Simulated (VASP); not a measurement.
# LiF (Fm-3m) in VASP: notebook

Runs on LiF. Level: r2SCAN. Tasks: relaxation of cell and atoms.

Program: VASP 6.6.1. These are calculated values, not measurements. Logs are shortened: lines on timing, memory, paths and dates and some standing lists are left out, and cuts for length are marked.

## Step 1: The cell of the first run

It takes space group Fm-3m (No. 225, cubic). The conventional cell has a = 3.990 Å, b = 3.990 Å, c = 3.990 Å, α = 90.00°, β = 90.00°, γ = 90.00°. Li (site symmetry m-3m) has 6 F at 1.99 Å within 2.6 Å. F (site symmetry m-3m) has 6 Li at 1.99 Å within 2.6 Å.

## Step 2: Relaxation of cell and atoms, r2SCAN, target pressure 2 GPa, at which the enthalpy is minimised

The input, POSCAR:

```
LiF
1.0
    0.0000000000      1.9948989856      1.9948989856
    1.9948989856      0.0000000000      1.9948989856
    1.9948989856      1.9948989856      0.0000000000
Li F
1 1
Direct
    0.0000000000      0.0000000000      0.0000000000
    0.5000000000      0.5000000000      0.5000000000
```

The input, INCAR.step1:

```
PREC     = Accurate       # precision mode
ENCUT    = 600            # plane-wave cutoff, eV
ISMEAR   = 0              # smearing method
SIGMA    = 0.01           # smearing width, eV
LREAL    = False          # projectors in reciprocal space
LASPH    = True           # aspherical terms in the spheres
NELM     = 80             # most SCF steps
GGA      = PE             # functional
ALGO     = Normal         # electronic algorithm
EDIFF    = 1E-4           # SCF threshold, eV
LWAVE    = True           # write WAVECAR
LCHARG   = False          # write CHGCAR
```

The input, INCAR.step2:

```
PREC     = Accurate       # precision mode
ENCUT    = 600            # plane-wave cutoff, eV
EDIFF    = 1E-6           # SCF threshold, eV
ISMEAR   = 0              # smearing method
SIGMA    = 0.01           # smearing width, eV
LREAL    = False          # projectors in reciprocal space
LASPH    = True           # aspherical terms in the spheres
NELM     = 80             # most SCF steps
ALGO     = Normal         # electronic algorithm
ISIF     = 3              # what is computed and relaxed
LWAVE    = False          # write WAVECAR
LCHARG   = False          # write CHGCAR
METAGGA  = R2SCAN         # meta-GGA
LMIXTAU  = True         
IBRION   = 2              # ionic algorithm
NSW      = 100            # ionic steps
EDIFFG   = -0.002         # ionic threshold
PSTRESS  = 20.0         
ISTART   = 1
```

The input, KPOINTS:

```
regular mesh
0
Gamma
  10 10 10
```

Potentials or basis: VASP PAW PBE potentials, release 64 (Li_sv, F).

On the command line:

```console
$ cat potpaw_PBE.64/Li_sv/POTCAR potpaw_PBE.64/F/POTCAR > POTCAR
$ cp INCAR.step1 INCAR
$ mpirun -np 1 vasp_std > vasp.out
$ cp INCAR.step2 INCAR
$ mpirun -np 1 vasp_std > vasp.out
```

OUTCAR:

```text
PREC = Accurate
   ENCUT = 600
   EDIFF = 1E-6
   ISMEAR = 0
   LREAL = False
   LASPH = True
   NELM = 80
   ISIF = 3
   METAGGA = R2SCAN
   IBRION = 2
   NSW = 100
   EDIFFG = -0.002
   PSTRESS = 20.0
   ISTART = 1

 ion  position               nearest neighbor table
   1  0.000  0.000  0.000-   2 1.99   2 1.99   2 1.99   2 1.99   2 1.99   2 1.99
   2  0.500  0.500  0.500-   1 1.99   1 1.99   1 1.99   1 1.99   1 1.99   1 1.99

  LATTYP: Found a face centered cubic cell.
 ALAT       =     3.9897979712

  Lattice vectors:

 A1 = (   0.0000000000,   1.9948989856,   1.9948989856)
 A2 = (   1.9948989856,   0.0000000000,   1.9948989856)
 A3 = (   1.9948989856,   1.9948989856,   0.0000000000)

Analysis of symmetry for initial positions (statically):
=====================================================================
 Subroutine PRICEL returns:
 Original cell was already a primitive cell.

 Routine SETGRP: Setting up the symmetry group for a
 face centered cubic supercell.

 Subroutine GETGRP returns: Found 48 space group operations
 (whereof 48 operations were pure point group operations)
 out of a pool of 48 trial point group operations.

The static configuration has the point symmetry O_h .

Analysis of symmetry for dynamics (positions and initial velocities):
=====================================================================
 Subroutine PRICEL returns:
 Original cell was already a primitive cell.

 Routine SETGRP: Setting up the symmetry group for a
 face centered cubic supercell.

 Subroutine GETGRP returns: Found 48 space group operations
 (whereof 48 operations were pure point group operations)
 out of a pool of 48 trial point group operations.

The dynamic configuration has the point symmetry O_h .

 Subroutine INISYM returns: Found 48 space group operations
 (whereof 48 operations are pure point group operations),
 and found     1 'primitive' translations

----------------------------------------------------------------------------------------

                                     Primitive cell

  volume of cell :      15.8779

  direct lattice vectors                    reciprocal lattice vectors
     0.000000000  1.994898986  1.994898986    -0.250639257  0.250639257  0.250639257
     1.994898986  0.000000000  1.994898986     0.250639257 -0.250639257  0.250639257
     1.994898986  1.994898986  0.000000000     0.250639257  0.250639257 -0.250639257

  length of vectors
     2.821213201  2.821213201  2.821213201     0.434119928  0.434119928  0.434119928

  position of ions in fractional coordinates (direct lattice)
     0.000000000  0.000000000  0.000000000
     0.500000000  0.500000000  0.500000000

  ion indices of the primitive-cell ions
   primitive index   ion index
                 1           1
                 2           2

----------------------------------------------------------------------------------------

 KPOINTS: regular mesh

Automatic generation of k-mesh.
 Grid dimensions read from file:
 generate k-points for:   10   10   10

 Generating k-lattice:

  Cartesian coordinates                     Fractional coordinates (reciprocal lattice)
    -0.025063926  0.025063926  0.025063926     0.100000000  0.000000000  0.000000000
     0.025063926 -0.025063926  0.025063926     0.000000000  0.100000000  0.000000000
     0.025063926  0.025063926 -0.025063926     0.000000000  0.000000000  0.100000000

  Length of vectors
     0.043411993  0.043411993  0.043411993

  Shift w.r.t. Gamma in fractional coordinates (k-lattice)
     0.000000000  0.000000000  0.000000000

 Subroutine IBZKPT returns following result:
 ===========================================

 Found     47 irreducible k-points:

 Following reciprocal coordinates:
            Coordinates               Weight
  0.000000  0.000000  0.000000      1.000000
  0.100000  0.000000  0.000000      8.000000
  0.200000  0.000000  0.000000      8.000000
  0.300000  0.000000  0.000000      8.000000
  0.400000  0.000000  0.000000      8.000000
  0.500000  0.000000  0.000000      4.000000
[... 16 lines left out ...]
  0.300000  0.300000  0.000000      6.000000
  0.400000  0.300000  0.000000     24.000000
 [... further k-points ...]
   k-points           NKPTS =     47   k-points in BZ     NKDIM =     47   number of bands    NBANDS=      9
   number of dos      NEDOS =    301   number of ions     NIONS =      2
   total plane-waves  NPLWV =  13824
   dimension x,y,z NGX =    24 NGY =   24 NGZ =   24
   dimension x,y,z NGXF=    48 NGYF=   48 NGZF=   48
   ions per type =               1   1
   NGX,Y,Z   is equivalent  to a cutoff of  14.14, 14.14, 14.14 a.u.
   NGXF,Y,Z  is equivalent  to a cutoff of  28.29, 28.29, 28.29 a.u.
 SYSTEM =  unknown system
   PREC   = accura    normal or accurate (medium, high low for compatibility)
   ISTART =      1    job   : 0-new  1-cont  2-samecut
   ICHARG =      0    charge: 1-file 2-atom 10-const
   ISPIN  =      1    spin polarized calculation?
   LNONCOLLINEAR =      F non collinear calculations
   LSORBIT =      F    spin-orbit coupling
   LASPH  =      T    aspherical Exc in radial PAW
   ENCUT  =  600.0 eV  44.10 Ry    6.64 a.u.   5.63  5.63  5.63*2*pi/ulx,y,z
   NELM   =     80;   NELMIN=  2; NELMDL=  0     # of ELM steps
   EDIFF  = 0.1E-05   stopping-criterion for ELM
   LREAL  =      F    real-space projection
   EDIFFG = -.2E-02   stopping-criterion for IOM
   NSW    =    100    number of steps for IOM
   IBRION =      2    ionic relax: 0-MD 1-quasi-New 2-CG
   NFREE  =      1    steps in history (QN), initial steepest desc. (CG)
   ISIF   =      3    stress and relaxation
   ISYM   =      2    0-nonsym 1-usesym 2-fastsym
   POTIM  = 0.5000    time-step for ionic-motion
   TEBEG  =    0.0;   TEEND  =   0.0 temperature during run
   PSTRESS=   20.0 pullay stress
   NELECT =      10.0000    total number of electrons
   NUPDOWN=      -1.0000    fix difference up-down
   EMIN   =  10.00;   EMAX   =-10.00  energy-range for DOS
   EFERMI =   0.00;   METHOD = LEGACY
   ISMEAR =     0;   SIGMA  =   0.01  broadening in eV -4-tet -1-fermi 0-gaus
   EFERMI_NEDOS =   21; number of points for ismear=-14 and -15
   IALGO  =     38    algorithm
   IMIX   =      4    mixing-type and parameters
     AMIX     =   0.40;   BMIX     =  1.00
     AMIX_MAG =   1.60;   BMIX_MAG =  1.00
  volume/ion in A,a.u.               =       7.94        53.57
  Fermi-wavevector in a.u.,A,eV,Ry     =   1.403279  2.651812 26.792470  1.969191
  Thomas-Fermi vector in A             =   2.525956
   LORBIT       =      0    0 simple, 1 ext, 2 COOP (PROOUT), +10 PAW based schemes
   METAGGA = R2SCAN    functional components
   LHFCALC =     F    Hartree Fock is set to
   AEXX    =    0.0000 exact exchange contribution
   IVDW    =     0    specifies the selected vdW correction
   LEPSILON=     F    determine dielectric tensor
   LRPA    =     F    only Hartree local field effects (RPA)
 conjugate gradient relaxation of ions
 non-spin polarized calculation
 Gauss-broadening in eV      SIGMA  =   0.01
  energy-cutoff  :      600.00
  volume of cell :       15.88
 maximum number of plane-waves:       544
   NGX = 11   NGY = 11   NGZ = 11

--------------------------------------- Ionic step        1  -------------------------------------------

 number of electron       9.9999997 magnetization

 Free energy of the ion-electron system (eV)
  ---------------------------------------------------
  ext. energy  EPLUGINS =         0.00000000
  ---------------------------------------------------
  free energy    TOTEN  =       -11.90790280 eV

  energy without entropy =      -11.90790280  energy(sigma->0) =      -11.90790280

------------------------ aborting loop because EDIFF is reached ----------------------------------------

  FORCE on cell =-STRESS in cart. coord.  units (eV):
  Direction    XX          YY          ZZ          XY          YZ          ZX
  --------------------------------------------------------------------------------------
  -------------------------------------------------------------------------------------
  Total       -0.1024149     -0.1024149     -0.1024149     -0.0000000      0.0000000      0.0000000
  in kB      -10.3342966    -10.3342966    -10.3342966     -0.0000000      0.0000000      0.0000000
  external PRESSURE =     -30.3342966 kB  Pullay stress =      20.0000000 kB

 VOLUME and BASIS-vectors are now :
 -----------------------------------------------------------------------------
  energy-cutoff  :      600.00
  volume of cell :       15.88
      direct lattice vectors                 reciprocal lattice vectors
     0.000000000  1.994898986  1.994898986    -0.250639257  0.250639257  0.250639257
     1.994898986  0.000000000  1.994898986     0.250639257 -0.250639257  0.250639257
     1.994898986  1.994898986  0.000000000     0.250639257  0.250639257 -0.250639257
[... 84 lines left out ...]
  FREE ENERGIE OF THE ION-ELECTRON SYSTEM (eV)
  ---------------------------------------------------
  free  energy   TOTEN  =       -11.9067822087 eV

  energy  without entropy=      -11.9067822087  energy(sigma->0) =      -11.90678221

  enthalpy is  TOTEN    =       -11.7150084688 eV   P V=        0.1917737399

--------------------------------------- Ionic step        4  -------------------------------------------

 number of electron      10.0000003 magnetization

 Free energy of the ion-electron system (eV)
  ---------------------------------------------------
  ext. energy  EPLUGINS =         0.00000000
  ---------------------------------------------------
  free energy    TOTEN  =       -11.90634617 eV

  energy without entropy =      -11.90634617  energy(sigma->0) =      -11.90634617

 E-fermi :  -1.0970     XC(G=0): -10.8881

 val. band max:       -1.2454151740   @ k =   0.0000   0.0000   0.0000
 cond. band min:       9.6656877434   @ k =   0.0000   0.0000   0.0000
 fundamental gap:     10.9111029173
 Fermi energy:        -1.0970099821

 k-point     1 :       0.0000    0.0000    0.0000
  band No.  band energies     occupation
      1     -43.1839      2.00000
      2     -22.5207      2.00000
      3      -1.2454      2.00000
      4      -1.2454      2.00000
      5      -1.2454      2.00000
      6       9.6657      0.00000
      7      24.8903      0.00000
      8      24.8903      0.00000
      9      24.8903      0.00000

 k-point     2 :       0.1000    0.0000    0.0000
  band No.  band energies     occupation
      1     -43.1768      2.00000
      2     -22.4799      2.00000
      3      -1.5447      2.00000
      4      -1.2722      2.00000
      5      -1.2722      2.00000
      6       9.9447      0.00000
      7      22.0297      0.00000
      8      23.8808      0.00000
      9      23.8811      0.00000
[... 253 lines left out ...]
 k-point    24 :       0.4000    0.3000    0.0000
  band No.  band energies     occupation
      1     -43.1073      2.00000
      2     -21.9486      2.00000
      3      -3.7526      2.00000
      4      -2.2110      2.00000
      5      -2.0913      2.00000
      6      13.6849      0.00000
      7      17.0426      0.00000
      8      19.6947      0.00000
      9      21.3235      0.00000

 [... further k-points ...]

------------------------ aborting loop because EDIFF is reached ----------------------------------------

  FORCE on cell =-STRESS in cart. coord.  units (eV):
  Direction    XX          YY          ZZ          XY          YZ          ZX
  --------------------------------------------------------------------------------------
  -------------------------------------------------------------------------------------
  Total        0.1916731      0.1916731      0.1916731     -0.0000000      0.0000000      0.0000000
  in kB       20.0378438     20.0378438     20.0378438     -0.0000000      0.0000000      0.0000000
  external PRESSURE =       0.0378438 kB  Pullay stress =      20.0000000 kB

 VOLUME and BASIS-vectors are now :
 -----------------------------------------------------------------------------
  energy-cutoff  :      600.00
  volume of cell :       15.33
      direct lattice vectors                 reciprocal lattice vectors
    -0.000000000  1.971500638  1.971500638    -0.253613917  0.253613917  0.253613917
     1.971500638  0.000000000  1.971500638     0.253613917 -0.253613917  0.253613917
     1.971500638  1.971500638  0.000000000     0.253613917  0.253613917 -0.253613917

 POSITION                                       TOTAL-FORCE (eV/Angst)
 -----------------------------------------------------------------------------------
      3.94300      1.97150      1.97150        -0.000000     -0.000000      0.000000
      1.97150      1.97150      1.97150         0.000000      0.000000     -0.000000
 -----------------------------------------------------------------------------------
    total drift:                                0.000000     -0.000000      0.000000

  FREE ENERGIE OF THE ION-ELECTRON SYSTEM (eV)
  ---------------------------------------------------
  free  energy   TOTEN  =       -11.9063461683 eV

  energy  without entropy=      -11.9063461683  energy(sigma->0) =      -11.90634617

  enthalpy is  TOTEN    =       -11.7150350656 eV   P V=        0.1913111027

 reached required accuracy - stopping structural energy minimisation
```

It took 85 s on 1 thread of Intel Xeon 6975P-C, shared host; peak memory 0.14 GiB.

Results:

| Quantity | Value |
| --- | --- |
| Free energy | -11.9063 eV |
| Relaxed volume | 7.66 Å³/atom |
| Relaxed cell | a = 2.788 Å, b = 2.788 Å, c = 2.788 Å, α = 60.00°, β = 60.00°, γ = 60.00° |
| Space group after relaxing (to 0.1 Å) | Fm-3m (No. 225) |
| Energy change on relaxing (the run minimises the enthalpy) | +0.8 meV/atom |
| Ionic steps | 4 |
| Pressure after relaxing | 2.0 GPa |
| Band gap on the k mesh | 10.91 eV |

The path:
```tsv
step	energy change (eV)	largest force (eV/Å)	pressure (GPa)	volume (Å³)
1	0.0000	0.0000	-1.03	15.88
2	-0.0003	0.0000	0.85	15.53
3	0.0011	0.0000	1.79	15.36
4	0.0016	0.0000	2.00	15.33
```

Final structure:
```cif
data_structure
_symmetry_space_group_name_H-M 'P 1'
_symmetry_Int_Tables_number 1
_cell_length_a 2.7881
_cell_length_b 2.7881
_cell_length_c 2.7881
_cell_angle_alpha 60.000
_cell_angle_beta 60.000
_cell_angle_gamma 60.000
_cell_volume 15.33
loop_
_atom_site_label
_atom_site_type_symbol
_atom_site_fract_x
_atom_site_fract_y
_atom_site_fract_z
_atom_site_occupancy
Li1 Li 0.00000 0.00000 0.00000 1
F1 F 0.50000 0.50000 0.50000 1
```

Levels at points of the mesh, in eV from the valence-band top:
| k point | band 2 | band 3 | band 4 | band 5 | band 6 | band 7 | band 8 | band 9 |
| --- | --- | --- | --- | --- | --- | --- | --- | --- |
| (0.00, 0.00, 0.00) | -21.28 | 0.00 | 0.00 | 0.00 | 10.91 | 26.14 | 26.14 | 26.14 |
| (0.50, 0.00, 0.00) | -20.82 | -2.69 | -0.27 | -0.27 | 12.20 | 18.96 | 20.97 | 20.97 |
| (0.50, 0.50, 0.00) | -20.51 | -3.29 | -1.11 | -1.11 | 16.71 | 17.77 | 19.97 | 22.74 |

Caveat: the cutoff is under 1.25 times the usual one of these potentials, so pressure, stress and relaxed cells hold a basis-set (Pulay) error; the cell is relaxed towards a set pressure, so the run minimises the enthalpy, not the energy; the PAW data sets were made with another functional, which shifts forces and pressure a little.

## Step 3: Relaxation of cell and atoms, r2SCAN, target pressure 4 GPa, at which the enthalpy is minimised

POSCAR is that of step 2.

The input, INCAR.step1:

```
SYSTEM = LiF
PREC = Accurate ; ENCUT = 600
ISMEAR = 0 ; SIGMA = 0.01
LREAL = .FALSE. ; LASPH = .TRUE.
NELM = 60 ; GGA = PE
ALGO = Normal ; EDIFF = 1E-4
LWAVE = .TRUE. ; LCHARG = .FALSE.
```

The input, INCAR.step2:

```
SYSTEM = LiF
PREC = Accurate ; ENCUT = 600
EDIFF = 1E-6 ; ISMEAR = 0
SIGMA = 0.01 ; LREAL = .FALSE.
LASPH = .TRUE. ; NELM = 60
ALGO = Normal ; ISIF = 3
LWAVE = .FALSE. ; LCHARG = .FALSE.
METAGGA = R2SCAN ; LMIXTAU = .TRUE.
IBRION = 2 ; NSW = 100
EDIFFG = -0.002 ; PSTRESS = 40.0
ISTART = 1
```

The input, KPOINTS:

```
regular mesh
0
G
  10 10 10
  0 0 0
```

Potentials or basis: VASP PAW PBE potentials, release 64 (Li_sv, F).

On the command line:

```console
$ cat potpaw_PBE.64/Li_sv/POTCAR potpaw_PBE.64/F/POTCAR > POTCAR
$ cp INCAR.step1 INCAR
$ mpirun -np 1 vasp_std > vasp.out
$ cp INCAR.step2 INCAR
$ mpirun -np 1 vasp_std > vasp.out
```

Wall time 68 s (1 thread of Intel Xeon 6975P-C, shared host); peak memory 0.14 GiB.

Results (log left out):

* Free energy: -11.9002 eV
* Relaxed volume: 7.50 Å³/atom
* Relaxed cell: a = 2.768 Å, b = 2.768 Å, c = 2.768 Å, α = 60.00°, β = 60.00°, γ = 60.00°
* Space group after relaxing (to 0.1 Å): Fm-3m (No. 225)
* Energy change on relaxing (the run minimises the enthalpy): +3.8 meV/atom
* Ionic steps: 4
* Pressure after relaxing: 4.0 GPa
* Band gap on the k mesh: 11.14 eV

Step by step:
```csv
step,energy change (eV),largest force (eV/Å),pressure (GPa),volume (Å³)
1,0.0000,0.0000,-1.03,15.88
2,0.0017,0.0000,2.09,15.31
3,0.0073,0.0000,3.89,15.01
4,0.0077,0.0000,4.01,15.00
```

Final structure:
```
Li F
1.0
     0.00000    1.95729    1.95729
     1.95729    0.00000    1.95729
     1.95729    1.95729    0.00000
Li F
1 1
Direct
  0.00000 0.00000 0.00000
  0.50000 0.50000 0.50000
```

Levels at points of the mesh, in eV from the valence-band top:
```
           k point  band 1  band 2  band 3  band 4  band 5  band 6  band 7  band 8  band 9
(0.00, 0.00, 0.00)  -41.91  -21.34    0.00    0.00    0.00   11.14   26.36   26.36   26.36
(0.50, 0.00, 0.00)  -41.82  -20.87   -2.76   -0.27   -0.27   12.33   19.24   21.16   21.16
(0.50, 0.50, 0.00)  -41.80  -20.54   -3.39   -1.14   -1.14   16.95   17.88   20.27   23.03
```

Caveat: the cutoff is under 1.25 times the usual one of these potentials, so pressure, stress and relaxed cells hold a basis-set (Pulay) error; the cell is relaxed towards a set pressure, so the run minimises the enthalpy, not the energy; the PAW data sets were made with another functional, which shifts forces and pressure a little. A k mesh can miss the band edges.

(Part 1 of 2 ends here.)
